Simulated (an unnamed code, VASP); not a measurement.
**KTaO3: VASP beside the unnamed code**

```
K Ta O
1.0
     3.98830    0.00000    0.00000
     0.00000    3.98830    0.00000
     0.00000    0.00000    3.98830
K Ta O
1 1 3
Direct
  0.50000 0.50000 0.50000
  0.00000 0.00000 0.00000
  0.50000 0.00000 0.00000
  0.00000 0.50000 0.00000
  0.00000 0.00000 0.50000
```

Alike in both runs: task electric field gradients; functional PBEsol; k mesh 8 × 8 × 8; occupations fermi-dirac, width 0.02 eV; no spin polarisation.

|  | VASP | unnamed code |
| --- | --- | --- |
| version | VASP 6.6.1 | unnamed code |
| potentials or method | VASP PAW PBE potentials, release 64 (K_sv, Ta_pv, O) | plane-wave PAW, scalar-relativistic |
| plane-wave cutoff (eV) | 520 | 420 |
| valence electrons in the cell | 38 | 40 |

```csv
,VASP,unnamed code,unnamed code less VASP
gap on the k mesh at the Fermi level (eV),2.09,2.13,+0.046
pressure (GPa),0.3,-0.5,-0.74
size of Vzz on the site where it differs most (V/Å²),18.0,20.4,+2.41
```

VASP's potentials were made for PBE, not for PBEsol. The functional is the same, so the differences come from potentials, cutoffs and numerics. VASP's potentials hold 38 valence electrons a cell and the unnamed code's 40, so a difference there can come from the potentials and not from the codes.

Spin-orbit coupling is off throughout.

Time and hardware:

- unnamed code: 9.4 s of wall time on 1 thread of an Intel Xeon at 2.6 GHz (Ice Lake), started by `dft run input.yaml --threads 1 --pin off --max-ram 2560MiB --backend cpu --events-out ev --progress --plain --runs-dir out`.

Each run was timed once on a host shared with other jobs, which can slow it. A run may also have computed things that aren't shown. The unnamed code was a development build.
